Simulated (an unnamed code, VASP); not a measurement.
**TaSi2 in VASP and in the unnamed code**

```
CELL_PARAMETERS angstrom
4.51829 0.00000 0.00000
0.00000 4.51829 0.00000
0.00000 0.00000 4.51829
ATOMIC_POSITIONS crystal
Ta 0.00000 0.00000 0.00000
Ta 0.50000 0.50000 0.50000
Si 0.25000 0.25000 0.25000
Si 0.25000 0.75000 0.75000
Si 0.75000 0.75000 0.25000
Si 0.75000 0.25000 0.75000
```

Alike in both runs: task relaxation of cell and atoms; functional PBE; k mesh 4 × 4 × 4; occupations gaussian, width 0.1 eV; no spin polarisation.

|  | VASP | unnamed code |
| --- | --- | --- |
| version | VASP 6.6.1 | unnamed code |
| potentials or method | VASP PAW PBE potentials, release 64 (Ta_pv, Si), cutoff 600 eV | scalar-relativistic, plane waves, PAW |
| valence electrons in the cell | 38 | 42 |

|  | VASP | unnamed code | unnamed code less VASP |
| --- | --- | --- | --- |
| gap on the k mesh at the Fermi level, each at its own relaxed structure (eV) | none | none | - |
| relaxed volume (Å³/atom) | 30.02 | 29.99 | -0.037 |
| relaxed cell length with the largest relative difference (Å) | 5.648 | 5.645 | -0.0023 |

A gap of «none» marks a metal or a gap that the smearing closes. VASP's potentials hold 38 valence electrons a cell and the unnamed code's 42, so a difference there can come from the potentials and not from the codes.

Neither program's run includes spin-orbit coupling. Noted on VASP's run: the volume moved by over 15 %.

Cost of the runs:

- unnamed code: 24 s of wall time on 1 thread of an Arm Neoverse V1, started by `dft run input.yaml --threads 1 --pin off --max-ram 2560MiB --backend cpu --events-out ev --progress --plain --runs-dir out`.

Each time is that of a single run on a shared host, so it is rough. The unnamed code's time covers its whole relaxation, of 10 steps. The unnamed code was a development build. These times show the scale of the cost.
